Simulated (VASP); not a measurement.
# B10Pt (P-62m) in VASP: relaxation of cell and atoms with PBE

Aim: the relaxation of cell and atoms of B10Pt with PBE.

All numbers are computed with VASP 6.6.1; they aren't measurements. Logs are shortened: lines on timing, memory, paths and dates and some standing lists are left out, and cuts for length are marked.

## 1. The cell of the first run

Symmetry: P-62m, No. 189, hexagonal system. The conventional cell has a = 4.929 Å, b = 4.929 Å, c = 4.647 Å, α = 90.00°, β = 90.00°, γ = 120.00°. B (site symmetry -6) has 3 B at 1.03 Å within 1.4 Å. Within 1.4 Å of B (site symmetry m) lie 1 B at 1.03 Å. B (site symmetry -6) has 11 B at 2.32 to 2.85 Å within 3.1 Å. Within 2.4 Å of Pt (site symmetry -62m) lie 6 B at 1.84 Å.

The cell was generated, and may not be a known phase.

## 2. Relaxation of cell and atoms, PBE

INCAR

```
SYSTEM = B10Pt
PREC = Accurate
ENCUT = 640
EDIFF = 1E-7
ISMEAR = 0
SIGMA = 0.1
LREAL = .FALSE.
LASPH = .TRUE.
NELM = 120
ALGO = Normal
ISIF = 3
LWAVE = .FALSE.
LCHARG = .FALSE.
GGA = PE
IBRION = 2
NSW = 90
EDIFFG = -0.04
GGA_COMPAT = .FALSE.
NELMIN = 4
KPAR = 8
```

KPOINTS

```
Automatic mesh
0
G
  6 6 4
  0 0 0
```

POSCAR

```
B10Pt
1.0
    4.9289799800      0.0000000000      0.0000000000
   -2.4644899900      4.2686218800      0.0000000000
    0.0000000000      0.0000000000      4.6465301200
B Pt
10 1
Direct
    0.3333333300      0.6666666700      0.5000000000
    0.6666666700      0.3333333300      0.5000000000
    0.4291831800      0.1792629200      0.5000000000
    0.8207370800      0.2499202500      0.5000000000
    0.7500797500      0.5708168200      0.5000000000
    0.1792629200      0.4291831800      0.5000000000
    0.2499202500      0.8207370800      0.5000000000
    0.5708168200      0.7500797500      0.5000000000
    0.3333333300      0.6666666700      0.0000000000
    0.6666666700      0.3333333300      0.0000000000
    0.0000000000      0.0000000000      0.5000000000
```

Potentials or basis: VASP PAW PBE potentials, release 64 (B, Pt).

Run with:

```
> cat potpaw_PBE.64/B/POTCAR potpaw_PBE.64/Pt/POTCAR > POTCAR
> mpirun -np 8 vasp_std > vasp.out
```

OUTCAR:

```text
SYSTEM = B10Pt
   PREC = Accurate
   ENCUT = 640
   EDIFF = 1E-7
   ISMEAR = 0
   LREAL = .FALSE.
   LASPH = .TRUE.
   NELM = 120
   ISIF = 3
   GGA = PE
   IBRION = 2
   NSW = 90
   EDIFFG = -0.04
   NELMIN = 4

 ion  position               nearest neighbor table
   1  0.333  0.667  0.500-   8 1.03   7 1.03   6 1.03
   2  0.667  0.333  0.500-   4 1.03   3 1.03   5 1.03
   3  0.429  0.179  0.500-   2 1.03   7 1.53   4 1.78   5 1.78  11 1.84   6 2.13
   4  0.821  0.250  0.500-   2 1.03   6 1.53   3 1.78   5 1.78  11 1.84   8 2.13
   5  0.750  0.571  0.500-   2 1.03   8 1.53   4 1.78   3 1.78  11 1.84   7 2.13
   6  0.179  0.429  0.500-   1 1.03   4 1.53   8 1.78   7 1.78  11 1.84   3 2.13
   7  0.250  0.821  0.500-   1 1.03   3 1.53   8 1.78   6 1.78  11 1.84   5 2.13
   8  0.571  0.750  0.500-   1 1.03   5 1.53   7 1.78   6 1.78  11 1.84   4 2.13
   9  0.333  0.667  0.000-
  10  0.667  0.333  0.000-
  11  0.000  0.000  0.500-   7 1.84   4 1.84   8 1.84   5 1.84   3 1.84   6 1.84

 -----------------------------------------------------------------------------
|                                                                             |
|           W    W    AA    RRRRR   N    N  II  N    N   GGGG   !!!           |
|           W    W   A  A   R    R  NN   N  II  NN   N  G    G  !!!           |
|           W    W  A    A  R    R  N N  N  II  N N  N  G       !!!           |
|           W WW W  AAAAAA  RRRRR   N  N N  II  N  N N  G  GGG   !            |
|           WW  WW  A    A  R   R   N   NN  II  N   NN  G    G                |
|           W    W  A    A  R    R  N    N  II  N    N   GGGG   !!!           |
|                                                                             |
|     The distance between some ions is very small. Please check the          |
|     nearest-neighbor list in the OUTCAR file.                               |
|     I HOPE YOU KNOW WHAT YOU ARE DOING!                                     |
|                                                                             |
 -----------------------------------------------------------------------------

  LATTYP: Found a hexagonal cell.
 ALAT       =     4.9289799800
 C/A-ratio  =     0.9426960829

  Lattice vectors:

 A1 = (   4.9289799800,   0.0000000000,   0.0000000000)
 A2 = (  -2.4644899900,   4.2686218800,   0.0000000000)
 A3 = (   0.0000000000,   0.0000000000,   4.6465301200)

Analysis of symmetry for initial positions (statically):
=====================================================================
 Subroutine PRICEL returns:
 Original cell was already a primitive cell.

 Routine SETGRP: Setting up the symmetry group for a
 hexagonal supercell.

 Subroutine GETGRP returns: Found 12 space group operations
 (whereof 12 operations were pure point group operations)
 out of a pool of 24 trial point group operations.

The static configuration has the point symmetry D_3h.

Analysis of symmetry for dynamics (positions and initial velocities):
=====================================================================
 Subroutine PRICEL returns:
 Original cell was already a primitive cell.

 Routine SETGRP: Setting up the symmetry group for a
 hexagonal supercell.

 Subroutine GETGRP returns: Found 12 space group operations
 (whereof 12 operations were pure point group operations)
 out of a pool of 24 trial point group operations.

The dynamic configuration has the point symmetry D_3h.

 Subroutine INISYM returns: Found 12 space group operations
 (whereof 12 operations are pure point group operations),
 and found     1 'primitive' translations

----------------------------------------------------------------------------------------

                                     Primitive cell

  volume of cell :      97.7628

  direct lattice vectors                    reciprocal lattice vectors
     4.928979980  0.000000000  0.000000000     0.202881733  0.117133823  0.000000000
    -2.464489990  4.268621880  0.000000000     0.000000000  0.234267646  0.000000000
     0.000000000  0.000000000  4.646530120     0.000000000  0.000000000  0.215214359

  length of vectors
     4.928979980  4.928979982  4.646530120     0.234267646  0.234267646  0.215214359

  position of ions in fractional coordinates (direct lattice)
     0.333333330  0.666666670  0.500000000
     0.666666670  0.333333330  0.500000000
     0.429183180  0.179262920  0.500000000
     0.820737080  0.249920250  0.500000000
     0.750079750  0.570816820  0.500000000
     0.179262920  0.429183180  0.500000000
     0.249920250  0.820737080  0.500000000
     0.570816820  0.750079750  0.500000000
     0.333333330  0.666666670  0.000000000
     0.666666670  0.333333330  0.000000000
     0.000000000  0.000000000  0.500000000

  ion indices of the primitive-cell ions
   primitive index   ion index
                 1           1
                 2           2
                 3           3
                 4           4
                 5           5
                 6           6
                 7           7
                 8           8
                 9           9
                10          10
                11          11

----------------------------------------------------------------------------------------

 KPOINTS: Automatic mesh

Automatic generation of k-mesh.
 Grid dimensions read from file:
 generate k-points for:    6    6    4

 Generating k-lattice:

  Cartesian coordinates                     Fractional coordinates (reciprocal lattice)
     0.033813622  0.019522304  0.000000000     0.166666667 -0.000000000  0.000000000
     0.000000000  0.039044608  0.000000000     0.000000000  0.166666667  0.000000000
     0.000000000  0.000000000  0.053803590     0.000000000  0.000000000  0.250000000

  Length of vectors
     0.039044608  0.039044608  0.053803590

  Shift w.r.t. Gamma in fractional coordinates (k-lattice)
     0.000000000  0.000000000  0.000000000

 Subroutine IBZKPT returns following result:
 ===========================================

 Found     21 irreducible k-points:

 Following reciprocal coordinates:
            Coordinates               Weight
  0.000000  0.000000  0.000000      1.000000
  0.166667 -0.000000  0.000000      6.000000
  0.333333 -0.000000  0.000000      6.000000
  0.500000  0.000000  0.000000      3.000000
  0.166667  0.166667  0.000000      6.000000
  0.333333  0.166667  0.000000     12.000000
[... 13 lines left out ...]
  0.333333  0.166667  0.500000     12.000000
  0.333333  0.333333  0.500000      2.000000
   k-points           NKPTS =     21   k-points in BZ     NKDIM =     21   number of bands    NBANDS=     26
   number of dos      NEDOS =    301   number of ions     NIONS =     11
   total plane-waves  NPLWV =  70560
   dimension x,y,z NGX =    42 NGY =   42 NGZ =   40
   dimension x,y,z NGXF=    84 NGYF=   84 NGZF=   80
   ions per type =              10   1
   NGX,Y,Z   is equivalent  to a cutoff of  14.17, 14.17, 14.31 a.u.
   NGXF,Y,Z  is equivalent  to a cutoff of  28.33, 28.33, 28.62 a.u.
 SYSTEM =  B10Pt
   PREC   = accura    normal or accurate (medium, high low for compatibility)
   ISTART =      0    job   : 0-new  1-cont  2-samecut
   ICHARG =      2    charge: 1-file 2-atom 10-const
   ISPIN  =      1    spin polarized calculation?
   LNONCOLLINEAR =      F non collinear calculations
   LSORBIT =      F    spin-orbit coupling
   LASPH  =      T    aspherical Exc in radial PAW
   ENCUT  =  640.0 eV  47.04 Ry    6.86 a.u.  10.17 10.17  9.58*2*pi/ulx,y,z
   NELM   =    120;   NELMIN=  4; NELMDL= -5     # of ELM steps
   EDIFF  = 0.1E-06   stopping-criterion for ELM
   LREAL  =      F    real-space projection
   EDIFFG = -.4E-01   stopping-criterion for IOM
   NSW    =     90    number of steps for IOM
   IBRION =      2    ionic relax: 0-MD 1-quasi-New 2-CG
   NFREE  =      1    steps in history (QN), initial steepest desc. (CG)
   ISIF   =      3    stress and relaxation
   ISYM   =      2    0-nonsym 1-usesym 2-fastsym
   POTIM  = 0.5000    time-step for ionic-motion
   TEBEG  =    0.0;   TEEND  =   0.0 temperature during run
   PSTRESS=    0.0 pullay stress
   NELECT =      40.0000    total number of electrons
   NUPDOWN=      -1.0000    fix difference up-down
   EMIN   =  10.00;   EMAX   =-10.00  energy-range for DOS
   EFERMI =   0.00;   METHOD = LEGACY
   ISMEAR =     0;   SIGMA  =   0.10  broadening in eV -4-tet -1-fermi 0-gaus
   EFERMI_NEDOS =   21; number of points for ismear=-14 and -15
   IALGO  =     38    algorithm
   IMIX   =      4    mixing-type and parameters
     AMIX     =   0.40;   BMIX     =  1.00
     AMIX_MAG =   1.60;   BMIX_MAG =  1.00
  volume/ion in A,a.u.               =       8.89        59.98
  Fermi-wavevector in a.u.,A,eV,Ry     =   1.215356  2.296691 20.097046  1.477091
  Thomas-Fermi vector in A             =   2.350746
   LORBIT       =      0    0 simple, 1 ext, 2 COOP (PROOUT), +10 PAW based schemes
   GGA     = PE    functional components
   LHFCALC =     F    Hartree Fock is set to
   AEXX    =    0.0000 exact exchange contribution
   IVDW    =     0    specifies the selected vdW correction
   LEPSILON=     F    determine dielectric tensor
   LRPA    =     F    only Hartree local field effects (RPA)
 conjugate gradient relaxation of ions
 non-spin polarized calculation
 Gauss-broadening in eV      SIGMA  =   0.10
  energy-cutoff  :      640.00
  volume of cell :       97.76
 maximum number of plane-waves:      3612
 NGX is ok and might be reduce to    42

--------------------------------------- Ionic step        1  -------------------------------------------

 number of electron      39.9999997 magnetization

 Free energy of the ion-electron system (eV)
  ---------------------------------------------------
  ext. energy  EPLUGINS =         0.00000000
  ---------------------------------------------------
  free energy    TOTEN  =         4.08019312 eV

  energy without entropy =        4.09280251  energy(sigma->0) =        4.08649782

------------------------ aborting loop because EDIFF is reached ----------------------------------------

  FORCE on cell =-STRESS in cart. coord.  units (eV):
  Direction    XX          YY          ZZ          XY          YZ          ZX
  --------------------------------------------------------------------------------------
  -------------------------------------------------------------------------------------
  Total      194.1199006    194.1199009      6.3272405      0.0000000      0.0000000     -0.0000000
  in kB     3181.3184613   3181.3184651    103.6934754      0.0000000      0.0000000     -0.0000000
  external PRESSURE =    2155.4434673 kB  Pullay stress =       0.0000000 kB
[... 1967 lines left out ...]
     25       5.3071      0.00000
     26       5.3071      0.00000

[... ionic steps 4 to 38 ...]

--------------------------------------- Ionic step       39  -------------------------------------------

 number of electron      39.9999998 magnetization

------------------------ aborting loop because EDIFF is reached ----------------------------------------
[... 85 lines left out ...]
--------------------------------------- Ionic step       41  -------------------------------------------

 number of electron      39.9999998 magnetization

 Free energy of the ion-electron system (eV)
  ---------------------------------------------------
  ext. energy  EPLUGINS =         0.00000000
  ---------------------------------------------------
  free energy    TOTEN  =       -63.90686974 eV

  energy without entropy =      -63.87573471  energy(sigma->0) =      -63.89130222

 E-fermi :   4.7429     XC(G=0): -10.6121

 val. band max:        4.7235126690   @ k =   0.0000   0.0000   0.0000
 cond. band min:       4.7596456083   @ k =   0.1667   0.1667   0.2500
 fundamental gap:      0.0361329393
 Fermi energy:         4.7428579226
[... 645 lines left out ...]
  FREE ENERGIE OF THE ION-ELECTRON SYSTEM (eV)
  ---------------------------------------------------
  free  energy   TOTEN  =       -63.9068697369 eV

  energy  without entropy=      -63.8757347092  energy(sigma->0) =      -63.89130222

 reached required accuracy - stopping structural energy minimisation
```

It took 17 min on 8 MPI ranks of AMD EPYC 7R13 (Zen 3), shared host; peak memory 0.33 GiB.

Results:

| Quantity | Value |
| --- | --- |
| Free energy | -63.9069 eV |
| Relaxed volume | 10.36 Å³/atom |
| Relaxed cell | a = 6.511 Å, b = 6.511 Å, c = 3.105 Å, α = 90.00°, β = 90.00°, γ = 120.00° |
| Space group after relaxing (to 0.1 Å) | P-62m (No. 189) |
| Pressure after relaxing | -0.3 GPa |
| Largest force after relaxing | 0.033 eV/Å |
| Band gap on the k mesh | zero (bands 20 and 21 overlap by 3.40 eV) |

Forces on the atoms (eV/Å):
```
B    0.000  0.000  0.000
B    0.000  0.000  0.000
B   -0.004 -0.033  0.000
B    0.030  0.013  0.000
B   -0.027  0.020  0.000
B   -0.027 -0.020  0.000
B   -0.004  0.033  0.000
B    0.030 -0.013  0.000
B    0.000  0.000  0.000
B    0.000  0.000  0.000
Pt   0.000  0.000  0.000
```

Final structure:
```
B Pt
1.0
     6.51054    0.00000    0.00000
    -3.25527    5.63829    0.00000
     0.00000    0.00000    3.10518
B Pt
10 1
Cartesian
  0.0000 3.7589 1.5526
  3.2553 1.8794 1.5526
  1.5662 4.3776 1.5526
  -1.3190 4.8058 1.5526
  -0.2472 2.0931 1.5526
  3.0081 3.5452 1.5526
  4.8214 1.2607 1.5526
  1.9363 0.8325 1.5526
  0.0000 3.7589 0.0000
  3.2553 1.8794 0.0000
  0.0000 0.0000 1.5526
```

Levels at points of the mesh, in eV from the Fermi level:
```tsv
k point	band 17	band 18	band 19	band 20	band 21	band 22	band 23	band 24
(0.00, 0.00, 0.00)	-2.20	-0.02	-0.02	2.03	2.50	2.70	2.70	2.80
(0.50, 0.00, 0.00)	-2.10	-1.26	-0.25	1.27	2.56	2.90	3.08	3.44
(0.00, 0.00, 0.50)	-2.78	-1.88	-1.85	-1.37	-1.37	-0.11	0.95	0.95
(0.50, 0.00, 0.50)	-2.23	-1.79	-1.33	-1.29	-0.54	-0.03	0.56	1.35
```

Caveat: the volume moved by over 15 % at a fixed basis, so the end points are rough; spin-orbit coupling is left out, which moves the levels of the heavy elements.

The gap in the log of VASP goes by the Fermi energy; the results here count the filled bands.